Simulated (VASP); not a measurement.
# C5N in VASP: a series of runs

C5N is run at these levels: PBE+D3(BJ); tasks: single point.

All numbers are computed with VASP 6.6.1; they aren't measurements. Logs are shortened: lines on timing, memory, paths and dates and some standing lists are left out, and cuts for length are marked.

**1. The cell of the first run**

The cell holds a slab with vacuum, 12 atoms: a = 3.647 Å, b = 4.269 Å, c = 23.131 Å, α = 90.00°, β = 90.00°, γ = 112.97°.

**2. Single point, PBE+D3(BJ)**

Input file INCAR:

```
SYSTEM = C5N
  PREC = Accurate
  ENCUT = 520
  EDIFF = 1E-6
  ISMEAR = 0
  SIGMA = 0.05
  LREAL = .False.
  LASPH = .True.
  NELM = 80
  ALGO = Normal
  ISIF = 2
  LWAVE = .False.
  LCHARG = .True.
  LDIPOL = .True.
  IDIPOL = 3
  DIPOL = 0.5 0.5 0.323
  GGA = PE
  IVDW = 12
  LELF = .True.
  LVHAR = .True.
  LVACPOTAV = .True.
  NBANDS = 37
```

Input file KPOINTS:

```
Automatic mesh
0
Gamma
  8 7 1
  0 0 0
```

Input file POSCAR:

```
C5N
1.0
    3.6473242087      0.0000000000      0.0000000000
   -1.6658829526      3.9310150920      0.0000000000
    0.0000000000      0.0000000000     23.1309581756
C N
10 2
Direct
    0.5001799340      0.3333933113      0.1729284178
    0.4998200660      0.6666066887      0.1729284178
    0.5001799340      0.8333933113      0.2262110668
    0.4998200660      0.1666066887      0.2262110668
    0.5000212336      0.3353169660      0.2794744906
    0.4999787664      0.6646830340      0.2794744906
    0.5001286265      0.8366480411      0.3329734377
    0.4998713735      0.1633519589      0.3329734377
    0.4997623706      0.3544335280      0.3817809063
    0.5002376294      0.6455664720      0.3817809063
    0.9997623706      0.3544335280      0.5201236405
    0.9997623706      0.3544335280      0.5676789554
```

Potentials or basis: VASP PAW PBE potentials, release 64 (C, N).

Command:

```console
cat potpaw_PBE.64/C/POTCAR potpaw_PBE.64/N/POTCAR > POTCAR
mpirun -np 1 vasp_std > vasp.out
```

OUTCAR:

```text
SYSTEM = C5N
   PREC = Accurate
   ENCUT = 520
   EDIFF = 1E-6
   ISMEAR = 0
   LREAL = .False.
   LASPH = .True.
   NELM = 80
   ISIF = 2
   GGA = PE
   IVDW = 12
 IVDW          = 12

 ion  position               nearest neighbor table
   1  0.500  0.333  0.173-   2 1.42   4 1.42
   2  0.500  0.667  0.173-   1 1.42   3 1.42
   3  0.500  0.833  0.226-   4 1.42   2 1.42   6 1.43
   4  0.500  0.167  0.226-   3 1.42   1 1.42   5 1.43
   5  0.500  0.335  0.279-   6 1.41   4 1.43   8 1.44
   6  0.500  0.665  0.279-   5 1.41   3 1.43   7 1.44
   7  0.500  0.837  0.333-  10 1.39   8 1.40   6 1.44
   8  0.500  0.163  0.333-   9 1.39   7 1.40   5 1.44
   9  0.500  0.354  0.382-  10 1.24   8 1.39
  10  0.500  0.646  0.382-   9 1.24   7 1.39
  11  1.000  0.354  0.520-  12 1.10
  12  1.000  0.354  0.568-  11 1.10

  LATTYP: Found a simple monoclinic cell.
 ALAT       =     3.6473242087
 B/A-ratio  =     6.3418980195
 C/A-ratio  =     1.1705654048
 COS(beta)  =    -0.3901884683

  Lattice vectors:

 A1 = (   3.6473242087,   0.0000000000,   0.0000000000)
 A2 = (   0.0000000000,   0.0000000000, -23.1309581756)
 A3 = (  -1.6658829526,   3.9310150920,   0.0000000000)

Analysis of symmetry for initial positions (statically):
=====================================================================
 Subroutine PRICEL returns:
 Original cell was already a primitive cell.

 Routine SETGRP: Setting up the symmetry group for a
 simple monoclinic supercell.

 Subroutine GETGRP returns: Found  1 space group operations
 (whereof  1 operations were pure point group operations)
 out of a pool of  4 trial point group operations.

The static configuration has the point symmetry C_1 .

Analysis of symmetry for dynamics (positions and initial velocities):
=====================================================================
 Subroutine PRICEL returns:
 Original cell was already a primitive cell.

 Routine SETGRP: Setting up the symmetry group for a
 simple monoclinic supercell.

 Subroutine GETGRP returns: Found  1 space group operations
 (whereof  1 operations were pure point group operations)
 out of a pool of  4 trial point group operations.

The dynamic configuration has the point symmetry C_1 .

 Subroutine INISYM returns: Found  1 space group operations
 (whereof  1 operations are pure point group operations),
 and found     1 'primitive' translations

----------------------------------------------------------------------------------------

                                     Primitive cell

  volume of cell :     331.6444

  direct lattice vectors                    reciprocal lattice vectors
     3.647324209  0.000000000  0.000000000     0.274173598  0.116189104  0.000000000
    -1.665882953  3.931015092  0.000000000     0.000000000  0.254387220  0.000000000
     0.000000000  0.000000000 23.130958176     0.000000000  0.000000000  0.043232104

  length of vectors
     3.647324209  4.269431539 23.130958176     0.297776879  0.254387220  0.043232104

  position of ions in fractional coordinates (direct lattice)
     0.500179934  0.333393311  0.172928418
     0.499820066  0.666606689  0.172928418
     0.500179934  0.833393311  0.226211067
     0.499820066  0.166606689  0.226211067
     0.500021234  0.335316966  0.279474491
     0.499978766  0.664683034  0.279474491
     0.500128627  0.836648041  0.332973438
     0.499871373  0.163351959  0.332973438
     0.499762371  0.354433528  0.381780906
     0.500237629  0.645566472  0.381780906
     0.999762371  0.354433528  0.520123641
     0.999762371  0.354433528  0.567678955

  ion indices of the primitive-cell ions
   primitive index   ion index
                 1           1
                 2           2
                 3           3
                 4           4
                 5           5
                 6           6
                 7           7
                 8           8
                 9           9
                10          10
                11          11
                12          12

----------------------------------------------------------------------------------------

 KPOINTS: Automatic mesh

Automatic generation of k-mesh.
 Grid dimensions read from file:
 generate k-points for:    8    7    1

 Generating k-lattice:

  Cartesian coordinates                     Fractional coordinates (reciprocal lattice)
     0.034271700  0.014523638  0.000000000     0.125000000 -0.000000000  0.000000000
     0.000000000  0.036341031  0.000000000     0.000000000  0.142857143  0.000000000
     0.000000000  0.000000000  0.043232104     0.000000000  0.000000000  1.000000000

  Length of vectors
     0.037222110  0.036341031  0.043232104

  Shift w.r.t. Gamma in fractional coordinates (k-lattice)
     0.000000000  0.000000000  0.000000000

 Subroutine IBZKPT returns following result:
 ===========================================

 Found     29 irreducible k-points:

 Following reciprocal coordinates:
            Coordinates               Weight
  0.000000  0.000000  0.000000      1.000000
  0.125000  0.000000  0.000000      2.000000
  0.250000  0.000000  0.000000      2.000000
  0.375000  0.000000  0.000000      2.000000
  0.500000  0.000000  0.000000      1.000000
  0.000000  0.142857  0.000000      2.000000
[... 16 lines left out ...]
  0.125000  0.428571  0.000000      2.000000
  0.250000  0.428571  0.000000      2.000000
 [... further k-points ...]
   k-points           NKPTS =     29   k-points in BZ     NKDIM =     29   number of bands    NBANDS=     37
   number of dos      NEDOS =    301   number of ions     NIONS =     12
   total plane-waves  NPLWV = 161280
   dimension x,y,z NGX =    28 NGY =   32 NGZ =  180
   dimension x,y,z NGXF=    56 NGYF=   64 NGZF=  360
   ions per type =              10   2
   NGX,Y,Z   is equivalent  to a cutoff of  12.76, 12.46, 12.94 a.u.
   NGXF,Y,Z  is equivalent  to a cutoff of  25.52, 24.92, 25.87 a.u.
 SYSTEM =  C5N
   PREC   = accura    normal or accurate (medium, high low for compatibility)
   ISTART =      0    job   : 0-new  1-cont  2-samecut
   ICHARG =      2    charge: 1-file 2-atom 10-const
   ISPIN  =      1    spin polarized calculation?
   LNONCOLLINEAR =      F non collinear calculations
   LSORBIT =      F    spin-orbit coupling
   LASPH  =      T    aspherical Exc in radial PAW
   ENCUT  =  520.0 eV  38.22 Ry    6.18 a.u.   6.78  7.94 43.01*2*pi/ulx,y,z
   NELM   =     80;   NELMIN=  2; NELMDL= -5     # of ELM steps
   EDIFF  = 0.1E-05   stopping-criterion for ELM
   LREAL  =      F    real-space projection
   EDIFFG = 0.1E-04   stopping-criterion for IOM
   NSW    =      0    number of steps for IOM
   IBRION =     -1    ionic relax: 0-MD 1-quasi-New 2-CG
   NFREE  =      0    steps in history (QN), initial steepest desc. (CG)
   ISIF   =      2    stress and relaxation
   ISYM   =      2    0-nonsym 1-usesym 2-fastsym
   POTIM  = 0.5000    time-step for ionic-motion
   TEBEG  =    0.0;   TEEND  =   0.0 temperature during run
   PSTRESS=    0.0 pullay stress
   NELECT =      50.0000    total number of electrons
   NUPDOWN=      -1.0000    fix difference up-down
   EMIN   =  10.00;   EMAX   =-10.00  energy-range for DOS
   EFERMI =   0.00;   METHOD = LEGACY
   ISMEAR =     0;   SIGMA  =   0.05  broadening in eV -4-tet -1-fermi 0-gaus
   EFERMI_NEDOS =   21; number of points for ismear=-14 and -15
   IALGO  =     38    algorithm
   IMIX   =      4    mixing-type and parameters
     AMIX     =   0.40;   BMIX     =  1.00
     AMIX_MAG =   1.60;   BMIX_MAG =  1.00
  volume/ion in A,a.u.               =      27.64       186.50
  Fermi-wavevector in a.u.,A,eV,Ry     =   0.871312  1.646542 10.329345  0.759185
  Thomas-Fermi vector in A             =   1.990402
   LORBIT       =      0    0 simple, 1 ext, 2 COOP (PROOUT), +10 PAW based schemes
   GGA     = PE    functional components
   LHFCALC =     F    Hartree Fock is set to
   AEXX    =    0.0000 exact exchange contribution
   IVDW    =    12    specifies the selected vdW correction
   LEPSILON=     F    determine dielectric tensor
   LRPA    =     F    only Hartree local field effects (RPA)
 non-spin polarized calculation
 Gauss-broadening in eV      SIGMA  =   0.05
  energy-cutoff  :      520.00
  volume of cell :      331.64
 maximum number of plane-waves:      8966
   NGX = 13   NGY = 15   NGZ = 87

 dipolmoment           0.000000      0.000000      0.019541 electrons x Angstroem

 number of electron      49.9999998 magnetization

 dipolmoment           0.000000      0.000000     -0.073506 electrons x Angstroem

 Free energy of the ion-electron system (eV)
  ---------------------------------------------------
  ext. energy  EPLUGINS =         0.00000000
  ---------------------------------------------------
  free energy    TOTEN  =       -99.14573867 eV

  energy without entropy =      -99.14258190  energy(sigma->0) =      -99.14416028

 E-fermi :  -2.8031     XC(G=0):  -4.4206

 val. band max:       -2.8058106560   @ k =  -0.1250   0.4286   0.0000
 cond. band min:      -2.7405907698   @ k =  -0.2500   0.4286   0.0000
 fundamental gap:      0.0652198863
 Fermi energy:        -2.8031326450

 k-point     1 :       0.0000    0.0000    0.0000
  band No.  band energies     occupation
      1     -25.9653      2.00000
      2     -21.5180      2.00000
      3     -19.6710      2.00000
      4     -16.9610      2.00000
      5     -16.0990      2.00000
      6     -15.4959      2.00000
[... 29 lines left out ...]
     36       3.3459      0.00000
     37       4.1211      0.00000
[... 918 lines left out ...]
     36       5.3116      0.00000
     37       5.4528      0.00000

 [... further k-points ...]

------------------------ aborting loop because EDIFF is reached ----------------------------------------

 Edisp (eV)   -1.27474

 E8    (eV) :    -0.3720

  FORCE on cell =-STRESS in cart. coord.  units (eV):
  Direction    XX          YY          ZZ          XY          YZ          ZX
  --------------------------------------------------------------------------------------
  -------------------------------------------------------------------------------------
  Total       0.06914    -1.53480    -0.36888     0.60409    -0.02522    -0.03361
  in kB       0.33399    -7.41464    -1.78207     2.91835    -0.12186    -0.16239
  external pressure =       -2.95 kB  Pullay stress =        0.00 kB

 VOLUME and BASIS-vectors are now :
 -----------------------------------------------------------------------------
  energy-cutoff  :      520.00
  volume of cell :      331.64
      direct lattice vectors                 reciprocal lattice vectors
     3.647324209  0.000000000  0.000000000     0.274173598  0.116189104  0.000000000
    -1.665882953  3.931015092  0.000000000     0.000000000  0.254387220  0.000000000
     0.000000000  0.000000000 23.130958176     0.000000000  0.000000000  0.043232104

 POSITION                                       TOTAL-FORCE (eV/Angst)
 -----------------------------------------------------------------------------------
      1.26892      1.31057      4.00000        -2.625783      6.143982      1.136661
      0.71252      2.62044      4.00000         2.625918     -6.143576      1.136178
      0.43598      3.27608      5.23248        -0.159361      0.380996     -1.175715
      1.54546      0.65493      5.23248         0.159093     -0.382468     -1.175809
      1.26514      1.31814      6.46451         0.005072     -0.004199      0.000172
      0.71630      2.61288      6.46451        -0.007413      0.006948     -0.001050
      0.43037      3.28888      7.70199        -0.005829      0.007869      0.009592
      1.55107      0.64214      7.70199         0.011716     -0.013147      0.018600
      1.23235      1.39328      8.83096         0.029721     -0.067276      0.014933
      0.74909      2.53773      8.83096        -0.021732      0.080992      0.038099
      3.05601      1.39328     12.03096        -0.014886     -0.014223     -2.127723
      3.05601      1.39328     13.13096         0.003483      0.004102      2.126060
 -----------------------------------------------------------------------------------
    total drift:                                0.000030     -0.000017     -0.000179

  FREE ENERGIE OF THE ION-ELECTRON SYSTEM (eV)
  ---------------------------------------------------
  free  energy   TOTEN  =      -100.4204822089 eV

  energy  without entropy=     -100.4173254334  energy(sigma->0) =     -100.41890382

 vacuum level on the upper side and lower side of the slab         2.809         3.737
```

Wall time 5.8 min (1 thread of Intel Xeon 6975P-C (Granite Rapids), shared host); peak memory 0.55 GiB.

What came out:

```
Free energy                : -100.4205 eV
Largest force              : 6.778 eV/Å
Band gap on the k mesh     : zero (bands 25 and 26 overlap by 0.74 eV)
Dispersion energy per atom : -0.106 eV
```

Forces in eV/Å, atoms in the order of the input:
```
C   -2.626  6.144  1.137
C    2.626 -6.144  1.136
C   -0.159  0.381 -1.176
C    0.159 -0.382 -1.176
C    0.005 -0.004  0.000
C   -0.007  0.007 -0.001
C   -0.006  0.008  0.010
C    0.012 -0.013  0.019
C    0.030 -0.067  0.015
C   -0.022  0.081  0.038
N   -0.015 -0.014 -2.128
N    0.003  0.004  2.126
```

Caveat: the standard files for N, O and F lose accuracy on very short bonds.

**3. Single point, PBE+D3(BJ)**

Input file INCAR:

```
PREC = Accurate
ENCUT = 520
EDIFF = 1E-6
ISMEAR = 0
SIGMA = 0.05
LREAL = False
LASPH = True
NELM = 100
ALGO = Normal
ISIF = 2
LWAVE = False
LCHARG = False
LDIPOL = True
IDIPOL = 3
DIPOL = 0.5 0.5 0.323
GGA = PE
IVDW = 12
NBANDS = 37
```

Input file KPOINTS:

```
Automatic mesh
0
Gamma
  8 7 1
```

Edit POSCAR of step 2 so:

```diff
@@ -18,3 +18,3 @@
     0.5002376294      0.6455664720      0.3817809063
-    0.9997623706      0.3544335280      0.5201236405
-    0.9997623706      0.3544335280      0.5676789554
+    0.9997623706      0.8544335280      0.5201236405
+    0.9997623706      0.8544335280      0.5676789554
```

Potentials or basis: VASP PAW PBE potentials, release 64 (C, N).

Command:

```console
cat potpaw_PBE.64/C/POTCAR potpaw_PBE.64/N/POTCAR > POTCAR
mpirun -np 1 vasp_std > vasp.out
```

OUTCAR:

```text
PREC = Accurate
   ENCUT = 520
   EDIFF = 1E-6
   ISMEAR = 0
   LREAL = False
   LASPH = True
   NELM = 100
   ISIF = 2
   GGA = PE
   IVDW = 12
 IVDW          = 12

 ion  position               nearest neighbor table
   1  0.500  0.333  0.173-   2 1.42   4 1.42
   2  0.500  0.667  0.173-   1 1.42   3 1.42
   3  0.500  0.833  0.226-   4 1.42   2 1.42   6 1.43
   4  0.500  0.167  0.226-   3 1.42   1 1.42   5 1.43
   5  0.500  0.335  0.279-   6 1.41   4 1.43   8 1.44
   6  0.500  0.665  0.279-   5 1.41   3 1.43   7 1.44
   7  0.500  0.837  0.333-  10 1.39   8 1.40   6 1.44
   8  0.500  0.163  0.333-   9 1.39   7 1.40   5 1.44
   9  0.500  0.354  0.382-  10 1.24   8 1.39
  10  0.500  0.646  0.382-   9 1.24   7 1.39
  11  1.000  0.854  0.520-  12 1.10
[... 1202 lines left out ...]
     3.647324209  0.000000000  0.000000000     0.274173598  0.116189104  0.000000000
    -1.665882953  3.931015092  0.000000000     0.000000000  0.254387220  0.000000000
     0.000000000  0.000000000 23.130958176     0.000000000  0.000000000  0.043232104

 POSITION                                       TOTAL-FORCE (eV/Angst)
 -----------------------------------------------------------------------------------
      1.26892      1.31057      4.00000        -2.625344      6.140104      1.135307
      0.71252      2.62044      4.00000         2.625196     -6.140492      1.135768
      0.43598      3.27608      5.23248        -0.161354      0.382334     -1.175132
      1.54546      0.65493      5.23248         0.161640     -0.380803     -1.175052
      1.26514      1.31814      6.46451         0.007457     -0.007969      0.000799
      0.71630      2.61288      6.46451        -0.005244      0.004924      0.002083
      0.43037      3.28888      7.70199        -0.007534      0.022202      0.020363
      1.55107      0.64214      7.70199         0.001616     -0.016185      0.011327
      1.23235      1.39328      8.83096         0.028480     -0.066743      0.043607
      0.74909      2.53773      8.83096        -0.034621      0.051837      0.020272
      2.22307      3.35879     12.03096         0.012825      0.015054     -2.138753
      2.22307      3.35879     13.13096        -0.003119     -0.004263      2.119411
 -----------------------------------------------------------------------------------
    total drift:                                0.000037     -0.000021     -0.000185

  FREE ENERGIE OF THE ION-ELECTRON SYSTEM (eV)
  ---------------------------------------------------
  free  energy   TOTEN  =      -100.4262720112 eV

  energy  without entropy=     -100.4230870281  energy(sigma->0) =     -100.42467952

 vacuum level on the upper side and lower side of the slab         2.722         3.665
```

OSZICAR:

```text
N       E                     dE             d eps       ncg     rms          rms(c)
DAV:   1     0.379390261920E+03    0.37939E+03   -0.20759E+04  2146   0.109E+03
DAV:   2    -0.516283453849E+02   -0.43102E+03   -0.41491E+03  3054   0.261E+02
DAV:   3    -0.105048410821E+03   -0.53420E+02   -0.52740E+02  2669   0.967E+01
[... 16 lines left out ...]
DAV:  20    -0.991520768212E+02   -0.17032E-04   -0.73224E-07  1997   0.449E-03    0.112E-03
DAV:  21    -0.991520870976E+02   -0.10276E-04   -0.57361E-07  1872   0.358E-03    0.680E-04
DAV:  22    -0.991520903955E+02   -0.32979E-05   -0.20602E-07  1880   0.201E-03    0.291E-04
DAV:  23    -0.991520913982E+02   -0.10027E-05   -0.90944E-08  1780   0.115E-03    0.200E-04
DAV:  24    -0.991520915136E+02   -0.11537E-06   -0.17942E-08  1478   0.534E-04
   1 F= -.10042627E+03 E0= -.10042468E+03  d E =-.318498E-02
```

stdout:

```text
POSCAR found type information on POSCAR C N
 POSCAR found :  2 types and      12 ions
 scaLAPACK will be used
 LDA part: xc-table for (Slater+PW92), standard interpolation
 POSCAR, INCAR and KPOINTS ok, starting setup
 FFT: planning ... GRIDC
 FFT: planning ... GRID_SOFT
 FFT: planning ... GRID
 WAVECAR not read
 entering main loop
```

It took 4.7 min on 1 thread of Intel Xeon 6975P-C (Granite Rapids), shared host; peak memory 0.54 GiB.

Results:

| Quantity | Value |
| --- | --- |
| Free energy | -100.4263 eV |
| Largest force | 6.774 eV/Å |
| Band gap on the k mesh | zero (bands 25 and 26 overlap by 0.73 eV) |
| Dispersion energy per atom | -0.106 eV |

Forces in eV/Å, atoms in the order of the input:
```
C   -2.625  6.140  1.135
C    2.625 -6.140  1.136
C   -0.161  0.382 -1.175
C    0.162 -0.381 -1.175
C    0.007 -0.008  0.001
C   -0.005  0.005  0.002
C   -0.008  0.022  0.020
C    0.002 -0.016  0.011
C    0.028 -0.067  0.044
C   -0.035  0.052  0.020
N    0.013  0.015 -2.139
N   -0.003 -0.004  2.119
```

Levels at points of the mesh, in eV from the Fermi level:
```
           k point  band 23  band 24  band 25  band 26  band 27  band 28
(0.00, 0.00, 0.00)    -1.38    -1.33     0.62     0.68     1.27     1.75
(0.50, 0.00, 0.00)    -1.07    -0.75     0.08     1.12     1.29     1.93
```

Caveat: the standard files for N, O and F lose accuracy on very short bonds.

The gap in the log of VASP goes by the Fermi energy; the results here count the filled bands.